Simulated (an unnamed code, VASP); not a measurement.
Si: VASP beside the unnamed code

```
Si
1.0
     0.00000    2.73497    2.73497
     2.73497    0.00000    2.73497
     2.73497    2.73497    0.00000
Si
2
Direct
  0.00000 0.00000 0.00000
  0.25000 0.25000 0.25000
```

Alike in both runs: functional PBE; k mesh 10 × 10 × 10; occupations gaussian, width 0.02 eV; no spin polarisation.

The unnamed code relaxed the structure, and its values are those at the end. VASP's run is a single point on that final structure, the one shown.

|  | VASP | unnamed code |
| --- | --- | --- |
| version | VASP 6.6.1 | unnamed code |
| potentials or method | VASP PAW PBE potentials, release 64 (Si), cutoff 500 eV | scalar-relativistic, plane waves, PAW |
| valence electrons in the cell | 8 | 8 |

```csv
,VASP,unnamed code,unnamed code less VASP
gap on the k mesh at the Fermi level (eV),0.62,0.62,-0.002
least direct gap on the mesh (eV),2.56,2.55,-0.005
pressure (GPa),-0.1,0.0,+0.08
```

With one functional, cell and mesh, what is left measures potentials, basis and numerics.

Time and hardware:

|  | VASP | unnamed code |
| --- | --- | --- |
| wall time | not given | 1.8 s |
| run on | 1 core | 2 threads |
| processor | Intel Xeon 8259CL | Intel Xeon Platinum 8488C (Sapphire Rapids) |
| launch command | `mpirun -np 1 vasp_std > vasp.out` | `dft run input.yaml --threads 2 --pin off --max-ram 5120MiB --backend cpu --events-out ev --progress --plain --runs-dir out` |

Each run was timed once on a shared host, so it is rough. The unnamed code's time covers its whole relaxation, of 4 steps. The unnamed code was a development build. These times show the scale of the cost.
